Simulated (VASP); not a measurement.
# K (Im-3m) in VASP: a series of runs

Runs on K. Level: PBEsol. Tasks: single point, relaxation of cell and atoms.

All numbers are computed with VASP 6.6.1; they aren't measurements. Logs are shortened: lines on timing, memory, paths and dates and some standing lists are left out, and cuts for length are marked.

## (1) The cell of the first run

The structure is cubic, space group Im-3m (No. 229). Conventional cell: a = 3.497 Å, b = 3.497 Å, c = 3.497 Å, α = 90.00°, β = 90.00°, γ = 90.00°. Within 4.0 Å of K (site symmetry m-3m) lie 14 K at 3.03 to 3.50 Å.

## (2) Single point, PBEsol

INCAR

```
PREC     = Accurate       # precision mode
ENCUT    = 500            # plane-wave cutoff, eV
EDIFF    = 1E-6           # SCF threshold, eV
ISMEAR   = -1             # smearing method
SIGMA    = 0.1            # smearing width, eV
LREAL    = F              # projectors in reciprocal space
LASPH    = T              # aspherical terms in the spheres
NELM     = 120            # most SCF steps
ALGO     = Normal         # electronic algorithm
ISIF     = 2              # what is computed and relaxed
LWAVE    = F              # write WAVECAR
LCHARG   = F              # write CHGCAR
GGA      = PS             # functional
NBANDS   = 10             # bands
GGA_COMPAT= F
```

KPOINTS

```
Automatic mesh
0
Gamma
  7 7 7
```

POSCAR

```
K
1.0
   -1.7484760762      1.7484760762      1.7484760762
    1.7484760762     -1.7484760762      1.7484760762
    1.7484760762      1.7484760762     -1.7484760762
K
1
Direct
    0.0000000000      0.0000000000      0.0000000000
```

Potentials or basis: VASP PAW PBE potentials, release 64 (K_sv).

Run with:

```console
$ cat potpaw_PBE.64/K_sv/POTCAR > POTCAR
$ mpirun -np 1 vasp_std > vasp.out
```

OUTCAR:

```text
PREC = Accurate
   ENCUT = 500
   EDIFF = 1E-6
   ISMEAR = -1
   LREAL = F
   LASPH = T
   NELM = 120
   ISIF = 2
   GGA = PS

 ion  position               nearest neighbor table
   1  0.000  0.000  0.000-

  LATTYP: Found a body centered cubic cell.
 ALAT       =     3.4969521524

  Lattice vectors:

 A1 = (  -1.7484760762,   1.7484760762,   1.7484760762)
 A2 = (   1.7484760762,  -1.7484760762,   1.7484760762)
 A3 = (   1.7484760762,   1.7484760762,  -1.7484760762)

Analysis of symmetry for initial positions (statically):
=====================================================================
 Subroutine PRICEL returns:
 Original cell was already a primitive cell.

 Routine SETGRP: Setting up the symmetry group for a
 body centered cubic supercell.

 Subroutine GETGRP returns: Found 48 space group operations
 (whereof 48 operations were pure point group operations)
 out of a pool of 48 trial point group operations.

The static configuration has the point symmetry O_h .

Analysis of symmetry for dynamics (positions and initial velocities):
=====================================================================
 Subroutine PRICEL returns:
 Original cell was already a primitive cell.

 Routine SETGRP: Setting up the symmetry group for a
 body centered cubic supercell.

 Subroutine GETGRP returns: Found 48 space group operations
 (whereof 48 operations were pure point group operations)
 out of a pool of 48 trial point group operations.

The dynamic configuration has the point symmetry O_h .

 Subroutine INISYM returns: Found 48 space group operations
 (whereof 48 operations are pure point group operations),
 and found     1 'primitive' translations

----------------------------------------------------------------------------------------

                                     Primitive cell

  volume of cell :      21.3815

  direct lattice vectors                    reciprocal lattice vectors
    -1.748476076  1.748476076  1.748476076     0.000000000  0.285963306  0.285963306
     1.748476076 -1.748476076  1.748476076     0.285963306  0.000000000  0.285963306
     1.748476076  1.748476076 -1.748476076     0.285963306  0.285963306  0.000000000

  length of vectors
     3.028449400  3.028449400  3.028449400     0.404413186  0.404413186  0.404413186

  position of ions in fractional coordinates (direct lattice)
     0.000000000  0.000000000  0.000000000

  ion indices of the primitive-cell ions
   primitive index   ion index
                 1           1

----------------------------------------------------------------------------------------

 KPOINTS: Automatic mesh

Automatic generation of k-mesh.
 Grid dimensions read from file:
 generate k-points for:    7    7    7

 Generating k-lattice:

  Cartesian coordinates                     Fractional coordinates (reciprocal lattice)
     0.000000000  0.040851901  0.040851901     0.142857143  0.000000000  0.000000000
     0.040851901  0.000000000  0.040851901     0.000000000  0.142857143  0.000000000
     0.040851901  0.040851901  0.000000000     0.000000000  0.000000000  0.142857143

  Length of vectors
     0.057773312  0.057773312  0.057773312

  Shift w.r.t. Gamma in fractional coordinates (k-lattice)
     0.000000000  0.000000000  0.000000000

 Subroutine IBZKPT returns following result:
 ===========================================

 Found     20 irreducible k-points:

 Following reciprocal coordinates:
            Coordinates               Weight
  0.000000  0.000000  0.000000      1.000000
  0.142857  0.000000  0.000000     12.000000
  0.285714  0.000000  0.000000     12.000000
  0.428571  0.000000  0.000000     12.000000
  0.142857  0.142857  0.000000     24.000000
  0.285714  0.142857  0.000000     48.000000
[... 12 lines left out ...]
 -0.428571 -0.428571  0.285714      8.000000
 -0.428571  0.428571  0.428571      6.000000
   k-points           NKPTS =     20   k-points in BZ     NKDIM =     20   number of bands    NBANDS=     10
   number of dos      NEDOS =    301   number of ions     NIONS =      1
   total plane-waves  NPLWV =  13824
   dimension x,y,z NGX =    24 NGY =   24 NGZ =   24
   dimension x,y,z NGXF=    48 NGYF=   48 NGZF=   48
   ions per type =               1
   NGX,Y,Z   is equivalent  to a cutoff of  13.17, 13.17, 13.17 a.u.
   NGXF,Y,Z  is equivalent  to a cutoff of  26.35, 26.35, 26.35 a.u.
 SYSTEM =  unknown system
   PREC   = accura    normal or accurate (medium, high low for compatibility)
   ISTART =      0    job   : 0-new  1-cont  2-samecut
   ICHARG =      2    charge: 1-file 2-atom 10-const
   ISPIN  =      1    spin polarized calculation?
   LNONCOLLINEAR =      F non collinear calculations
   LSORBIT =      F    spin-orbit coupling
   LASPH  =      T    aspherical Exc in radial PAW
   ENCUT  =  500.0 eV  36.75 Ry    6.06 a.u.   5.52  5.52  5.52*2*pi/ulx,y,z
   NELM   =    120;   NELMIN=  2; NELMDL= -5     # of ELM steps
   EDIFF  = 0.1E-05   stopping-criterion for ELM
   LREAL  =      F    real-space projection
   EDIFFG = 0.1E-04   stopping-criterion for IOM
   NSW    =      0    number of steps for IOM
   IBRION =     -1    ionic relax: 0-MD 1-quasi-New 2-CG
   NFREE  =      0    steps in history (QN), initial steepest desc. (CG)
   ISIF   =      2    stress and relaxation
   ISYM   =      2    0-nonsym 1-usesym 2-fastsym
   POTIM  = 0.5000    time-step for ionic-motion
   TEBEG  =    0.0;   TEEND  =   0.0 temperature during run
   PSTRESS=    0.0 pullay stress
   NELECT =       9.0000    total number of electrons
   NUPDOWN=      -1.0000    fix difference up-down
   EMIN   =  10.00;   EMAX   =-10.00  energy-range for DOS
   EFERMI =   0.00;   METHOD = LEGACY
   ISMEAR =    -1;   SIGMA  =   0.10  broadening in eV -4-tet -1-fermi 0-gaus
   EFERMI_NEDOS =   21; number of points for ismear=-14 and -15
   IALGO  =     38    algorithm
   IMIX   =      4    mixing-type and parameters
     AMIX     =   0.40;   BMIX     =  1.00
     AMIX_MAG =   1.60;   BMIX_MAG =  1.00
  volume/ion in A,a.u.               =      21.38       144.29
  Fermi-wavevector in a.u.,A,eV,Ry     =   1.226900  2.318506 20.480640  1.505285
  Thomas-Fermi vector in A             =   2.361884
   LORBIT       =      0    0 simple, 1 ext, 2 COOP (PROOUT), +10 PAW based schemes
   GGA     = PS    functional components
   LHFCALC =     F    Hartree Fock is set to
   AEXX    =    0.0000 exact exchange contribution
   IVDW    =     0    specifies the selected vdW correction
   LEPSILON=     F    determine dielectric tensor
   LRPA    =     F    only Hartree local field effects (RPA)
 non-spin polarized calculation
  energy-cutoff  :      500.00
  volume of cell :       21.38
 maximum number of plane-waves:       559
 NGX is ok and might be reduce to    24

 number of electron       9.0000001 magnetization

 Free energy of the ion-electron system (eV)
  ---------------------------------------------------
  ext. energy  EPLUGINS =         0.00000000
  ---------------------------------------------------
  free energy    TOTEN  =         1.02832883 eV

  energy without entropy =        1.08185592  energy(sigma->0) =        1.05509238

 E-fermi :   4.8606     XC(G=0):  -9.9561

 val. band max:        4.8285232072   @ k =   0.2857   0.1429   0.0000
 cond. band min:       4.8861098911   @ k =  -0.4286  -0.4286   0.2857
 fundamental gap:      0.0575866839
 Fermi energy:         4.8605617346

 k-point     1 :       0.0000    0.0000    0.0000
  band No.  band energies     occupation
      1     -28.0726      2.00000
      2     -10.2730      2.00000
      3     -10.2730      2.00000
      4     -10.2730      2.00000
      5       1.6385      2.00000
      6       9.4915      0.00000
      7       9.4915      0.00000
      8       9.4915      0.00000
      9      11.8822      0.00000
     10      11.8822      0.00000

 k-point     2 :       0.1429    0.0000    0.0000
  band No.  band energies     occupation
      1     -27.9718      2.00000
      2     -10.7877      2.00000
      3     -10.4025      2.00000
      4     -10.2842      2.00000
      5       2.4611      2.00000
      6       8.8659      0.00000
      7       8.9638      0.00000
      8      10.2772      0.00000
      9      11.2960      0.00000
     10      11.8546      0.00000

 k-point     3 :       0.2857    0.0000    0.0000
  band No.  band energies     occupation
      1     -27.7357      2.00000
      2     -11.8115      2.00000
      3     -10.6796      2.00000
      4     -10.3102      2.00000
      5       3.9535      1.99977
      6       7.7964      0.00000
      7       7.8739      0.00000
      8      11.7810      0.00000
      9      12.1285      0.00000
     10      12.4313      0.00000

 k-point     4 :       0.4286    0.0000    0.0000
  band No.  band energies     occupation
      1     -27.5354      2.00000
      2     -12.5464      2.00000
      3     -10.8894      2.00000
      4     -10.3319      2.00000
      5       4.2225      1.99662
      6       7.1260      0.00000
      7       8.6158      0.00000
      8      12.2867      0.00000
      9      12.8976      0.00000
     10      15.1338      0.00000

 k-point     5 :       0.1429    0.1429    0.0000
  band No.  band energies     occupation
      1     -27.8029      2.00000
      2     -11.4829      2.00000
      3     -10.5886      2.00000
      4     -10.3921      2.00000
      5       3.7284      1.99998
      6       7.8387      0.00000
      7       8.1586      0.00000
      8      10.9829      0.00000
      9      11.8515      0.00000
     10      12.5269      0.00000

 k-point     6 :       0.2857    0.1429    0.0000
  band No.  band energies     occupation
      1     -27.5820      2.00000
      2     -12.2060      2.00000
      3     -10.9567      2.00000
      4     -10.4532      2.00000
      5       4.8285      1.15884
      6       7.1462      0.00000
      7       7.7528      0.00000
      8      11.5848      0.00000
      9      13.0607      0.00000
     10      14.3771      0.00000
[... 131 lines left out ...]
 k-point    17 :      -0.2857    0.2857    0.2857
  band No.  band energies     occupation
      1     -27.4726      2.00000
      2     -11.7613      2.00000
      3     -11.1584      2.00000
      4     -11.1584      2.00000
      5       5.3960      0.00941
      6       5.9979      0.00002
      7       9.9651      0.00000
      8       9.9651      0.00000
      9      12.2166      0.00000
     10      13.1349      0.00000

 k-point    18 :      -0.4286    0.4286    0.2857
  band No.  band energies     occupation
      1     -27.3192      2.00000
      2     -12.0563      2.00000
      3     -11.4022      2.00000
      4     -11.2420      2.00000
      5       5.0404      0.28401
      6       5.5093      0.00304
      7      10.1492      0.00000
      8      10.3762      0.00000
      9      14.2565      0.00000
     10      14.4692      0.00000

 k-point    19 :      -0.4286   -0.4286    0.2857
  band No.  band energies     occupation
      1     -27.2522      2.00000
      2     -11.8428      2.00000
      3     -11.8428      2.00000
      4     -11.2541      2.00000
      5       4.8861      0.87295
      6       4.8861      0.87295
      7       9.8905      0.00000
      8      13.0621      0.00000
      9      13.0621      0.00000
     10      17.4376      0.00000

 k-point    20 :      -0.4286    0.4286    0.4286
  band No.  band energies     occupation
      1     -27.1946      2.00000
      2     -11.7813      2.00000
      3     -11.6615      2.00000
      4     -11.6615      2.00000
      5       4.2395      1.99599
      6       4.3928      1.98156
      7      12.8174      0.00000
      8      12.8174      0.00000
      9      14.3773      0.00000
     10      14.4552      0.00000

------------------------ aborting loop because EDIFF is reached ----------------------------------------

  FORCE on cell =-STRESS in cart. coord.  units (eV):
  Direction    XX          YY          ZZ          XY          YZ          ZX
  --------------------------------------------------------------------------------------
  -------------------------------------------------------------------------------------
  Total        4.0392293      4.0392293      4.0392293     -0.0000000      0.0000000      0.0000000
  in kB      302.6704418    302.6704418    302.6704418     -0.0000000      0.0000000      0.0000000
  external PRESSURE =     302.6704418 kB  Pullay stress =       0.0000000 kB

 VOLUME and BASIS-vectors are now :
 -----------------------------------------------------------------------------
  energy-cutoff  :      500.00
  volume of cell :       21.38
      direct lattice vectors                 reciprocal lattice vectors
    -1.748476076  1.748476076  1.748476076     0.000000000  0.285963306  0.285963306
     1.748476076 -1.748476076  1.748476076     0.285963306  0.000000000  0.285963306
     1.748476076  1.748476076 -1.748476076     0.285963306  0.285963306  0.000000000

 POSITION                                       TOTAL-FORCE (eV/Angst)
 -----------------------------------------------------------------------------------
      0.00000      0.00000      0.00000        -0.000000     -0.000000     -0.000000
 -----------------------------------------------------------------------------------
    total drift:                                0.000000     -0.000000     -0.000000

  FREE ENERGIE OF THE ION-ELECTRON SYSTEM (eV)
  ---------------------------------------------------
  free  energy   TOTEN  =         1.0283288336 eV

  energy  without entropy=        1.0818559164  energy(sigma->0) =        1.05509238
```

Wall time 4.1 s (1 thread of Intel Xeon (Emerald Rapids), shared host); peak memory 0.13 GiB.

Results:

```yaml
Free_energy: 1.0283 eV
Pressure: 30.3 GPa
Band_gap_on_the_k_mesh: zero (an odd number of electrons rules out a gap without spin polarisation)
```

Levels at points of the mesh, in eV from the Fermi level:
```
           k point  band 2  band 3  band 4  band 5  band 6  band 7  band 8  band 9
(0.00, 0.00, 0.00)  -15.13  -15.13  -15.13   -3.22    4.63    4.63    4.63    7.02
```

Caveat: the k points lie up to 0.36 Å⁻¹ apart, too coarse for converged energies and pressures of a metal; the PAW data sets were made with another functional, which shifts forces and pressure a little.

## (3) Relaxation of cell and atoms, PBEsol, target pressure 10 GPa, at which the enthalpy is minimised

This run uses another cell than the first one, of 71.32 Å³/atom.

INCAR

```
SYSTEM = K
ALGO = Normal ; EDIFF = 1E-7
EDIFFG = -0.01 ; ENCUT = 500
GGA = PS ; GGA_COMPAT = .FALSE.
IBRION = 2 ; ISIF = 3
ISMEAR = -1 ; LASPH = .TRUE.
LCHARG = .FALSE. ; LREAL = .FALSE.
LWAVE = .FALSE. ; NELM = 120
NELMIN = 4 ; NSW = 80
PREC = Accurate ; PSTRESS = 100.0
SIGMA = 0.1
```

KPOINTS

```
k-points
0
G
  7 7 7
  0 0 0
```

POSCAR

```
K
1.0
   -2.6125000000      2.6125000000      2.6125000000
    2.6125000000     -2.6125000000      2.6125000000
    2.6125000000      2.6125000000     -2.6125000000
K
1
Direct
    0.0000000000      0.0000000000      0.0000000000
```

Potentials or basis: VASP PAW PBE potentials, release 64 (K_sv).

Run with:

```console
$ cat potpaw_PBE.64/K_sv/POTCAR > POTCAR
$ mpirun -np 1 vasp_std > vasp.out
```

Wall time 25 s (1 thread of Intel Xeon 8481C, shared host); peak memory 0.21 GiB.

It converged, with:

```
Free energy                                                : -0.5005 eV
Relaxed volume                                             : 34.46 Å³/atom
Relaxed cell                                               : a = 3.551 Å, b = 3.551 Å, c = 3.551 Å, α = 109.47°, β = 109.47°, γ = 109.47°
Space group after relaxing (to 0.1 Å)                      : Im-3m (No. 229)
Energy change on relaxing (the run minimises the enthalpy) : +647.6 meV/atom
Ionic steps                                                : 2
Pressure after relaxing                                    : 10.0 GPa
Band gap on the k mesh                                     : zero (an odd number of electrons rules out a gap without spin polarisation)
```

The path:
| step | energy change (eV) | largest force (eV/Å) | pressure (GPa) | volume (Å³) |
| --- | --- | --- | --- | --- |
| 1 | 0.0000 | 0.0000 | -0.03 | 71.32 |
| 2 | 0.6476 | 0.0000 | 10.02 | 34.46 |

Final structure:
```xyz
1
Lattice="-2.0499 2.0499 2.0499 2.0499 -2.0499 2.0499 2.0499 2.0499 -2.0499" Properties=species:S:1:pos:R:3 pbc="T T T"
K     0.0000    0.0000    0.0000
```

Levels at points of the mesh, in eV from the Fermi level:
```tsv
k point	band 2	band 3	band 4	band 5	band 6	band 7
(0.00, 0.00, 0.00)	-15.30	-15.30	-15.30	-3.35	4.64	4.64
```

Caveat: the cell is relaxed towards a set pressure, so the run minimises the enthalpy, not the energy; the volume moved by over 15 % at a fixed basis, so the end points are rough; the PAW data sets were made with another functional, which shifts forces and pressure a little.

(Part 1 of 2 ends here.)

The gap in the log of VASP goes by the Fermi energy; the results here count the filled bands.